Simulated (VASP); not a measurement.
ZnSe: vibrations by perturbation theory with LDA

ZnSe:

```
Zn Se
1.0
     0.00000    2.83244    2.83244
     2.83244    0.00000    2.83244
     2.83244    2.83244    0.00000
Zn Se
1 1
Direct
  0.00000 0.00000 0.00000
  0.25000 0.25000 0.25000
```

```json
{
 "Program": "VASP 6.6.1",
 "Task": "vibrations by perturbation theory",
 "Functional": "LDA",
 "Potentials or basis": "VASP PAW LDA potentials, release 64 (Zn, Se)",
 "Cutoff": "500 eV",
 "k mesh": "8 × 8 × 8",
 "Occupations": "gaussian, width 0.01 eV",
 "Spin": "no spin polarisation",
 "Dipole correction": "no",
 "Further INCAR settings": "ALGO = Normal; EDIFF = 1e-08; NBANDS = 16; IBRION = 8; NSW = 1"
}
```

```yaml
Electronic_dielectric_tensor_diagonal: 8.60
Born_charges_mean_of_the_diagonal: Zn +2.09; Se -2.09 e
Highest_phonon_frequency_at_Γ_LO-TO_splitting_left_out: 202 cm⁻¹
```

Phonon frequencies in cm⁻¹ (negative: imaginary):
| q point | frequencies |
| --- | --- |
| (0.000, 0.000, 0.000) | -1 -1 -1 202 202 202 |

Electronic dielectric tensor:
```
8.60 0.00 0.00
0.00 8.60 0.00
0.00 0.00 8.60
```

Born effective charge tensors (e):
atom 1, Zn
```
2.09 0.00 0.00
0.00 2.09 0.00
0.00 0.00 2.09
```
atom 2, Se
```
-2.09  0.00  0.00
 0.00 -2.09  0.00
 0.00  0.00 -2.09
```

It took 11 min on 1 thread of Intel Xeon 8481C, on a shared host, peak memory 0.29 GiB.

Caveat: the cell stands under pressure or tension, which shifts response properties.
